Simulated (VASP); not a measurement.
Sc: electric field gradients with PBE

The system is Sc.

```
CELL_PARAMETERS angstrom
-1.85090 1.85090 1.85090
1.85090 -1.85090 1.85090
1.85090 1.85090 -1.85090
ATOMIC_POSITIONS crystal
Sc 0.00000 0.00000 0.00000
```

This cell differs from its parent crystal: volume scaled by 1.02.

```yaml
Program: VASP 6.6.1
Task: electric field gradients
Functional: PBE
Potentials_or_basis: VASP PAW PBE potentials, release 64 (Sc_sv)
Cutoff: 400 eV
k_mesh: 13 × 13 × 13
Occupations: fermi-dirac, width 0.05 eV
Spin: no spin polarisation
Dipole_correction: no
Further_INCAR_settings: ALGO = Normal; EDIFF = 1e-08; NBANDS = 12
```

- Pressure: -1.1 GPa

Levels at points of the mesh, in eV from the Fermi level:
| k point | band 2 | band 3 | band 4 | band 5 | band 6 | band 7 | band 8 | band 9 |
| --- | --- | --- | --- | --- | --- | --- | --- | --- |
| (0.00, 0.00, 0.00) | -28.09 | -28.09 | -28.09 | -5.18 | 1.41 | 1.41 | 1.41 | 2.77 |

Run time: 13 s on 1 thread of Intel(R) Xeon(R) 6975P-C (Granite Rapids) (shared host), peak memory 0.14 GiB.

Caveat: without QUAD_EFG the Cq values of the log hold for a quadrupole moment of 1 mb, not for the nuclei.
